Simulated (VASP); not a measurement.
# Si16HC16 (a cell with a defect) in VASP: single point with PBE

Aim: the single point of Si16HC16 (a cell with a defect) with PBE.

Program: VASP 6.6.1. These are calculated values, not measurements. Logs are shortened: lines on timing, memory, paths and dates and some standing lists are left out, and cuts for length are marked.

## Step 1: The cell of the first run

The cell holds a defect, 33 atoms: a = 6.188 Å, b = 6.188 Å, c = 10.129 Å, α = 90.00°, β = 90.00°, γ = 120.00°.

## Step 2: Single point, PBE

File INCAR:

```
PREC = Accurate
ENCUT = 520
EDIFF = 1E-6
ISMEAR = -1
SIGMA = 0.01
LREAL = Auto
LASPH = T
NELM = 120
ALGO = Normal
ISIF = 2
LWAVE = F
LCHARG = F
GGA = PE
NBANDS = 86
NELECT = 130.0
GGA_COMPAT = F
```

File KPOINTS:

```
Automatic mesh
0
Gamma
  1 1 1
  0.25 0.25 0.25
```

File POSCAR:

```
Si16HC16
1.0
    6.1882622200      0.0000000600      0.0000000000
   -3.0941311600      5.3591922600      0.0000000000
    0.0000000000      0.0000000000     10.1293014700
Si C H
16 16 1
Direct
    0.3346167137      0.1613819654      0.9413226596
    0.1653397830      0.3368664348      0.4374469467
   -0.0017537767      0.0029133122      0.6884989079
    0.0004048408     -0.0001043068      0.1865692324
    0.3522588192      0.6639896100      0.9312811972
    0.1661083137      0.8370759570      0.4364771858
   -0.0082518686      0.5023514496      0.6814560728
    0.0034517856      0.5006767568      0.1840653085
    0.8359278503      0.1671505530      0.9367216513
    0.6661821162      0.3374603620      0.4363089610
    0.4935770520      0.0062871360      0.6866173369
    0.5023807217     -0.0007040296      0.1859091671
    0.8232520106      0.6609003333      0.9365545125
    0.6664702412      0.8381104357      0.4380920060
    0.4962625942      0.5137746206      0.6894516883
    0.4999753315      0.4935348168      0.1930392738
    0.3328028454      0.1767867123      0.7517524306
    0.1656897592      0.3332436874      0.2519445203
    0.0006095441      0.0034352192      0.5011581514
   -0.0015953389     -0.0037255614      0.0009344178
    0.3133178614      0.6721147155      0.7406932277
    0.1678353591      0.8353062874      0.2493345674
   -0.0026288874      0.5013358114      0.4965808368
    0.0069614387      0.5027095258     -0.0010689780
    0.8295575659      0.1686498462      0.7481950283
    0.6706718237      0.3322134892      0.2516717473
    0.4999849807      0.0055066078      0.4996851969
    0.5027329896     -0.0040959587      0.0001844155
    0.8342723054      0.6671048129      0.7459079012
    0.6670066648      0.8331845068      0.2514294799
    0.4997341729      0.5036115219      0.5003076486
    0.4937662348      0.4786590676      0.0142255614
    0.5820575937      0.6902493483      0.8549706044
```

Potentials or basis: VASP PAW PBE potentials, release 64 (Si, C, H).

Run with:

```bash
$ cat potpaw_PBE.64/Si/POTCAR potpaw_PBE.64/C/POTCAR potpaw_PBE.64/H/POTCAR > POTCAR
$ mpirun -np 1 vasp_std > vasp.out
```

OUTCAR:

```text
PREC = Accurate
   ENCUT = 520
   EDIFF = 1E-6
   ISMEAR = -1
   LREAL = Auto
   LASPH = T
   NELM = 120
   ISIF = 2
   GGA = PE
   NELECT = 130.0

 ion  position               nearest neighbor table
   1  0.335  0.161  0.941-  32 1.85  28 1.88  20 1.90  17 1.92  12 3.04  13 3.06   5 3.06   4 3.06
                            11 3.08   9 3.08   9 3.10  16 3.11  13 3.13   3 3.13   5 3.14
   2  0.165  0.337  0.437-  18 1.88  23 1.88  19 1.90  31 1.90  16 3.06   7 3.07  14 3.09  10 3.09
                             6 3.09   6 3.10  10 3.10  14 3.10   8 3.10  15 3.11   3 3.11   4 3.12
   3  0.998  0.003  0.688-  29 1.89  25 1.89  19 1.90  17 1.90  11 3.05   9 3.06  15 3.07   7 3.08
                            14 3.10   2 3.11  13 3.11   7 3.11   6 3.12  15 3.12   1 3.13  11 3.13
   4  0.000  1.000  0.187-  20 1.88  22 1.89  30 1.90  18 1.91   1 3.06  16 3.07  12 3.08   6 3.08
                             8 3.09   9 3.09   8 3.10  12 3.11  14 3.11  16 3.12  13 3.12   2 3.12
   5  0.352  0.664  0.931-  33 1.55  28 1.91  32 1.95  21 1.95  24 1.97  15 2.91  13 2.92   9 3.06
                             1 3.06  11 3.09   1 3.14   9 3.14  12 3.15
   6  0.166  0.837  0.436-  19 1.90  22 1.90  23 1.90  27 1.90   7 3.06  11 3.08   4 3.08  10 3.09
                             2 3.09  14 3.09  14 3.10   2 3.10  10 3.10  12 3.11   3 3.12   8 3.13
   7  0.992  0.502  0.681-  21 1.83  29 1.85  23 1.87  25 1.91  10 3.03   6 3.06   2 3.07  11 3.08
                             3 3.08  15 3.09  15 3.10   3 3.11  11 3.11  13 3.12
   8  0.003  0.501  0.184-  24 1.88  18 1.90  26 1.91  22 1.91   9 3.08  12 3.09   4 3.09  16 3.10
                            16 3.10   4 3.10  13 3.10  12 3.10   2 3.10   6 3.13  10 3.13
   9  0.836  0.167  0.937-  28 1.90  20 1.90  24 1.91  25 1.91   5 3.06   3 3.06   8 3.08   1 3.08
                             4 3.09  12 3.09  13 3.09  13 3.10   1 3.10  11 3.13   5 3.14
  10  0.666  0.337  0.436-  26 1.87  23 1.88  27 1.89  31 1.90  16 3.01   7 3.03   2 3.09  14 3.09
                             6 3.09  11 3.10   6 3.10  14 3.10   2 3.10  12 3.12   8 3.13
  11  0.494  0.006  0.687-  21 1.87  27 1.89  17 1.89  25 1.91   3 3.05  15 3.06   7 3.08   1 3.08
                             6 3.08   5 3.09  10 3.10  14 3.11   7 3.11   9 3.13  15 3.13   3 3.13
  12  0.502  0.999  0.186-  28 1.88  30 1.89  26 1.90  22 1.90   1 3.04  16 3.07   4 3.08   8 3.09
                            14 3.09   9 3.09   8 3.10   4 3.11   6 3.11  10 3.12  16 3.12   5 3.15
  13  0.823  0.661  0.937-  33 1.79  20 1.91  29 1.93  32 1.94  24 1.94   5 2.92  15 3.06   1 3.06
                             9 3.09   9 3.10   8 3.10   3 3.11   4 3.12   7 3.12  16 3.12   1 3.13
  14  0.666  0.838  0.438-  30 1.89  27 1.89  31 1.90  19 1.90  15 3.08   2 3.09  10 3.09  12 3.09
                             6 3.09  16 3.09   6 3.10  10 3.10   3 3.10   2 3.10  11 3.11   4 3.11
  15  0.496  0.514  0.689-  29 1.90  21 1.90  17 1.91  31 1.92  33 1.93   5 2.91  11 3.06  13 3.06
                             3 3.07  14 3.08   7 3.09   7 3.10   2 3.11   3 3.12  11 3.13
  16  0.500  0.494  0.193-  32 1.81  26 1.88  18 1.89  30 1.91  10 3.01   2 3.06  12 3.07   4 3.07
                            14 3.09   8 3.10   8 3.10   1 3.11   4 3.12  13 3.12  12 3.12
  17  0.333  0.177  0.752-  11 1.89   3 1.90  15 1.91   1 1.92
  18  0.166  0.333  0.252-   2 1.88  16 1.89   8 1.90   4 1.91
  19  0.001  0.003  0.501-   6 1.90   3 1.90   2 1.90  14 1.90
  20  0.998  0.996  0.001-   4 1.88   1 1.90   9 1.90  13 1.91
  21  0.313  0.672  0.741-   7 1.83  11 1.87  15 1.90   5 1.95
  22  0.168  0.835  0.249-   4 1.89   6 1.90  12 1.90   8 1.91
[... 8 lines left out ...]
  31  0.500  0.504  0.500-  10 1.90  14 1.90   2 1.90  15 1.92
  32  0.494  0.479  0.014-  16 1.81   1 1.85  13 1.94   5 1.95
  33  0.582  0.690  0.855-   5 1.55  13 1.79  15 1.93

  LATTYP: Found a hexagonal cell.
 ALAT       =     6.1882622200
 C/A-ratio  =     1.6368571838

  Lattice vectors:

 A1 = (   6.1882622200,   0.0000000600,   0.0000000000)
 A2 = (  -3.0941311600,   5.3591922600,   0.0000000000)
 A3 = (   0.0000000000,   0.0000000000,  10.1293014700)

Analysis of symmetry for initial positions (statically):
=====================================================================
 Subroutine PRICEL returns:
 Original cell was already a primitive cell.

 Routine SETGRP: Setting up the symmetry group for a
 hexagonal supercell.

 Subroutine GETGRP returns: Found  1 space group operations
 (whereof  1 operations were pure point group operations)
 out of a pool of 24 trial point group operations.

The static configuration has the point symmetry C_1 .

Analysis of symmetry for dynamics (positions and initial velocities):
=====================================================================
 Subroutine PRICEL returns:
 Original cell was already a primitive cell.

 Routine SETGRP: Setting up the symmetry group for a
 hexagonal supercell.

 Subroutine GETGRP returns: Found  1 space group operations
 (whereof  1 operations were pure point group operations)
 out of a pool of 24 trial point group operations.

The dynamic configuration has the point symmetry C_1 .

 Subroutine INISYM returns: Found  1 space group operations
 (whereof  1 operations are pure point group operations),
 and found     1 'primitive' translations

----------------------------------------------------------------------------------------

                                     Primitive cell

  volume of cell :     335.9290

[... 80 lines left out ...]

 KPOINTS: Automatic mesh

Automatic generation of k-mesh.
 Grid dimensions read from file:
 generate k-points for:    1    1    1

 Generating k-lattice:

  Cartesian coordinates                     Fractional coordinates (reciprocal lattice)
     0.161596254  0.093297643  0.000000000     1.000000000  0.000000000  0.000000000
    -0.000000002  0.186595283  0.000000000     0.000000000  1.000000000  0.000000000
     0.000000000  0.000000000  0.098723491     0.000000000  0.000000000  1.000000000

  Length of vectors
     0.186595283  0.186595283  0.098723491

  Shift w.r.t. Gamma in fractional coordinates (k-lattice)
     0.250000000  0.250000000  0.250000000

 Subroutine IBZKPT returns following result:
 ===========================================

 Found      6 irreducible k-points:

 Following reciprocal coordinates:
            Coordinates               Weight
  0.250000  0.250000  0.250000      2.000000
 -0.250000  0.500000  0.250000      2.000000
  0.500000  0.250000  0.250000      2.000000
 -0.250000 -0.250000  0.250000      2.000000
  0.250000  0.500000  0.250000      2.000000
  0.500000 -0.250000  0.250000      2.000000
   k-points           NKPTS =      6   k-points in BZ     NKDIM =      6   number of bands    NBANDS=     86
   number of dos      NEDOS =    301   number of ions     NIONS =     33
   total plane-waves  NPLWV = 184320
   dimension x,y,z NGX =    48 NGY =   48 NGZ =   80
   dimension x,y,z NGXF=    96 NGYF=   96 NGZF=  160
   ions per type =              16  16   1
   NGX,Y,Z   is equivalent  to a cutoff of  12.90, 12.90, 13.13 a.u.
   NGXF,Y,Z  is equivalent  to a cutoff of  25.79, 25.79, 26.26 a.u.
 SYSTEM =  unknown system
   PREC   = accura    normal or accurate (medium, high low for compatibility)
   ISTART =      0    job   : 0-new  1-cont  2-samecut
   ICHARG =      2    charge: 1-file 2-atom 10-const
   ISPIN  =      1    spin polarized calculation?
   LNONCOLLINEAR =      F non collinear calculations
   LSORBIT =      F    spin-orbit coupling
   LASPH  =      T    aspherical Exc in radial PAW
   ENCUT  =  520.0 eV  38.22 Ry    6.18 a.u.  11.51 11.51 18.83*2*pi/ulx,y,z
   NELM   =    120;   NELMIN=  2; NELMDL= -5     # of ELM steps
   EDIFF  = 0.1E-05   stopping-criterion for ELM
   LREAL  =      T    real-space projection
   EDIFFG = 0.1E-04   stopping-criterion for IOM
   NSW    =      0    number of steps for IOM
   IBRION =     -1    ionic relax: 0-MD 1-quasi-New 2-CG
   NFREE  =      0    steps in history (QN), initial steepest desc. (CG)
   ISIF   =      2    stress and relaxation
   ISYM   =      2    0-nonsym 1-usesym 2-fastsym
   POTIM  = 0.5000    time-step for ionic-motion
   TEBEG  =    0.0;   TEEND  =   0.0 temperature during run
   PSTRESS=    0.0 pullay stress
   NELECT =     130.0000    total number of electrons
   NUPDOWN=      -1.0000    fix difference up-down
   EMIN   =  10.00;   EMAX   =-10.00  energy-range for DOS
   EFERMI =   0.00;   METHOD = LEGACY
   ISMEAR =    -1;   SIGMA  =   0.01  broadening in eV -4-tet -1-fermi 0-gaus
   EFERMI_NEDOS =   21; number of points for ismear=-14 and -15
   IALGO  =     38    algorithm
   IMIX   =      4    mixing-type and parameters
     AMIX     =   0.40;   BMIX     =  1.00
     AMIX_MAG =   1.60;   BMIX_MAG =  1.00
  volume/ion in A,a.u.               =      10.18        68.70
  Fermi-wavevector in a.u.,A,eV,Ry     =   1.192999  2.254441 19.364448  1.423247
  Thomas-Fermi vector in A             =   2.329024
   LORBIT       =      0    0 simple, 1 ext, 2 COOP (PROOUT), +10 PAW based schemes
   GGA     = PE    functional components
   LHFCALC =     F    Hartree Fock is set to
   AEXX    =    0.0000 exact exchange contribution
   IVDW    =     0    specifies the selected vdW correction
   LEPSILON=     F    determine dielectric tensor
   LRPA    =     F    only Hartree local field effects (RPA)
 non-spin polarized calculation
  energy-cutoff  :      520.00
  volume of cell :      335.93
 maximum number of plane-waves:      9026
 NGX is ok and might be reduce to    48

 number of electron     130.0000001 magnetization

 Free energy of the ion-electron system (eV)
  ---------------------------------------------------
  ext. energy  EPLUGINS =         0.00000000
  ---------------------------------------------------
  free energy    TOTEN  =      -237.27491199 eV

  energy without entropy =     -237.27491199  energy(sigma->0) =     -237.27491199

 E-fermi :   9.8065     XC(G=0): -11.3829

 val. band max:        9.5535754672   @ k =   0.5000  -0.2500   0.2500
 cond. band min:      11.4818755069   @ k =  -0.2500  -0.2500   0.2500
 fundamental gap:      1.9283000398
 Fermi energy:         9.8065016260

 k-point     1 :       0.2500    0.2500    0.2500
  band No.  band energies     occupation
      1      -6.6123      2.00000
      2      -6.0068      2.00000
      3      -5.6274      2.00000
      4      -5.5698      2.00000
      5      -5.0788      2.00000
      6      -4.9519      2.00000
[... 469 lines left out ...]
     76      13.5358      0.00000
     77      13.6122      0.00000
 [bands above 77 left out]

------------------------ aborting loop because EDIFF is reached ----------------------------------------

  FORCE on cell =-STRESS in cart. coord.  units (eV):
  Direction    XX          YY          ZZ          XY          YZ          ZX
  --------------------------------------------------------------------------------------
  -------------------------------------------------------------------------------------
  Total        9.6403683      4.1745868     27.3546094     -0.3705758     -1.5943644      1.6118228
  in kB       45.9786974     19.9102418    130.4648608     -1.7674212     -7.6041492      7.6874152
  external PRESSURE =      65.4512667 kB  Pullay stress =       0.0000000 kB

 VOLUME and BASIS-vectors are now :
 -----------------------------------------------------------------------------
  energy-cutoff  :      520.00
  volume of cell :      335.93
      direct lattice vectors                 reciprocal lattice vectors
     6.188262220  0.000000060  0.000000000     0.161596254  0.093297643  0.000000000
    -3.094131160  5.359192260  0.000000000    -0.000000002  0.186595283  0.000000000
     0.000000000  0.000000000 10.129301470     0.000000000  0.000000000  0.098723491

 POSITION                                       TOTAL-FORCE (eV/Angst)
 -----------------------------------------------------------------------------------
      1.57136      0.86488      9.53494        -0.203015     -0.059508      0.078241
     -0.01914      1.80533      4.43103         0.114145     -0.089845     -0.038304
      6.16840      0.01561      6.97401         0.044002     -0.075285      0.006844
     -3.09130      5.35863      1.88982        -0.105120      0.058529     -0.019193
      0.12540      3.55845      9.43323         0.020664      0.121703      0.142910
     -1.56210      4.48605      4.42121         0.095502     -0.109323     -0.048210
[... 25 lines left out ...]
      1.57452      2.56523      0.14410         0.041885     -0.272915     -0.048379
      1.46620      3.69918      8.66025         0.440901      2.137733      0.425674
 -----------------------------------------------------------------------------------
    total drift:                                0.000538     -0.032250     -0.000838

  FREE ENERGIE OF THE ION-ELECTRON SYSTEM (eV)
  ---------------------------------------------------
  free  energy   TOTEN  =      -237.2749119943 eV

  energy  without entropy=     -237.2749119943  energy(sigma->0) =     -237.27491199
```

It took 2.9 min on 1 thread of Intel Xeon 8481C, shared host; peak memory 0.47 GiB.

What came out:

| Item | Value |
| --- | --- |
| Free energy | -237.2749 eV |
| Largest force | 2.224 eV/Å |

Forces on the atoms (eV/Å):
```
Si  -0.203 -0.060  0.078
Si   0.114 -0.090 -0.038
Si   0.044 -0.075  0.007
Si  -0.105  0.059 -0.019
Si   0.021  0.122  0.143
Si   0.096 -0.109 -0.048
Si   0.077 -0.263 -0.033
Si  -0.122  0.049 -0.067
Si  -0.110 -0.018  0.019
Si   0.097 -0.112 -0.010
Si   0.194 -0.149  0.053
Si  -0.129  0.035 -0.059
Si  -0.411  0.011 -0.085
Si   0.088 -0.098 -0.001
Si   0.164 -0.145 -0.268
Si  -0.149 -0.007 -0.113
C   -0.092 -0.007  0.010
C    0.033 -0.147  0.028
C   -0.087  0.017 -0.007
C   -0.011 -0.115 -0.093
C    0.095 -0.273 -0.009
C    0.116 -0.112  0.037
C   -0.093  0.111  0.030
C   -0.084 -0.089  0.003
C   -0.074  0.003  0.047
C    0.060 -0.082 -0.004
C   -0.113 -0.053  0.077
C    0.007 -0.048  0.116
C    0.124 -0.078 -0.153
C    0.105 -0.123 -0.009
C   -0.134 -0.017 -0.007
C    0.042 -0.273 -0.048
H    0.441  2.138  0.426
```

Caveat: the k points lie up to 0.59 Å⁻¹ apart; the cell carries a net charge on a neutralising background, which shifts energy and pressure; the cell is charged against a uniform background, so pressure and absolute levels hang on convention.
